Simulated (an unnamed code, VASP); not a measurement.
## Two plane-wave programs on ScRu3

```xyz
4
Lattice="3.9384 0.0000 0.0000 0.0000 3.9384 0.0000 0.0000 0.0000 3.9384" Properties=species:S:1:pos:R:3 pbc="T T T"
Sc    0.0000    0.0000    0.0000
Ru    0.0000    1.9692    1.9692
Ru    1.9692    0.0000    1.9692
Ru    1.9692    1.9692    0.0000
```

Alike in both runs: task relaxation of cell and atoms; functional PBE; dispersion D4; k mesh 6 × 6 × 6; no spin polarisation.

|  | VASP | unnamed code |
| --- | --- | --- |
| version | VASP 6.6.1 | unnamed code |
| potentials or method | VASP PAW PBE potentials, release 64 (Sc_sv, Ru_pv), cutoff 600 eV | plane waves, PAW |
| occupations | fermi-dirac, width 0.1 eV | fermi-dirac |
| valence electrons in the cell | 53 | 59 |

```csv
,VASP,unnamed code,unnamed code less VASP
relaxed volume (Å³/atom),14.82,14.79,-0.025
relaxed length of the cell vector where the two differ most in proportion (Å),3.899,3.897,-0.0022
```

VASP's potentials hold 53 valence electrons a cell and the unnamed code's 59, so a difference there can come from the potentials and not from the codes. The unnamed code's warnings: stress scf threshold loose.
